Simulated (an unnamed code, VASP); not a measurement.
## One calculation of OsC3, two programs

```
CELL_PARAMETERS angstrom
4.27187 0.00000 0.00000
-2.13594 3.69955 0.00000
0.00000 0.00000 5.66778
ATOMIC_POSITIONS crystal
Os 0.00000 0.00000 0.00000
Os 0.00000 0.00000 0.50000
C 0.33333 0.00000 0.25000
C 0.00000 0.33333 0.25000
C 0.66667 0.66667 0.25000
C 0.66667 0.00000 0.75000
C 0.33333 0.33333 0.75000
C 0.00000 0.66667 0.75000
```

Alike in both runs: task relaxation of cell and atoms; functional PBE; k mesh 6 × 6 × 4; occupations gaussian, width 0.1 eV; no spin polarisation.

|  | VASP | unnamed code |
| --- | --- | --- |
| version | VASP 6.6.1 | unnamed code |
| potentials or method | VASP PAW PBE potentials, release 64 (Os, C) | scalar-relativistic, plane waves, PAW |
| plane-wave cutoff (eV) | 600 | 420 |
| valence electrons in the cell | 40 | 56 |

```tsv
	VASP	unnamed code	unnamed code less VASP
gap on the k mesh at the Fermi level, each at its own relaxed structure (eV)	none	none	-
relaxed volume (Å³/atom)	8.07	8.04	-0.037
relaxed length of the cell vector where the two differ most in proportion (Å)	6.029	5.986	-0.0427
```

A gap of «none» marks a metal or a gap that the smearing closes. VASP's potentials hold 40 valence electrons a cell and the unnamed code's 56, so a difference there can come from the potentials and not from the codes.

Neither program's run includes spin-orbit coupling. Noted on VASP's run: the volume moved by over 15 %.

Cost of the runs:

|  | VASP | unnamed code |
| --- | --- | --- |
| wall time | not given | 30 s |
| run on | 1 core | 1 thread |
| processor | Intel Xeon Platinum 8375C (Ice Lake) | Intel Xeon 6975P-C (Granite Rapids) |
| launch command | `mpirun -np 1 vasp_std > vasp.out` | `dft run input.yaml --threads 1 --pin off --max-ram 2560MiB --backend cpu --events-out ev --progress --plain --runs-dir out` |

Each time is that of a single run on a host shared with other jobs, which can slow it. The unnamed code's time covers its whole relaxation, of 16 steps. The unnamed code was a development build. These times show the scale of the cost.
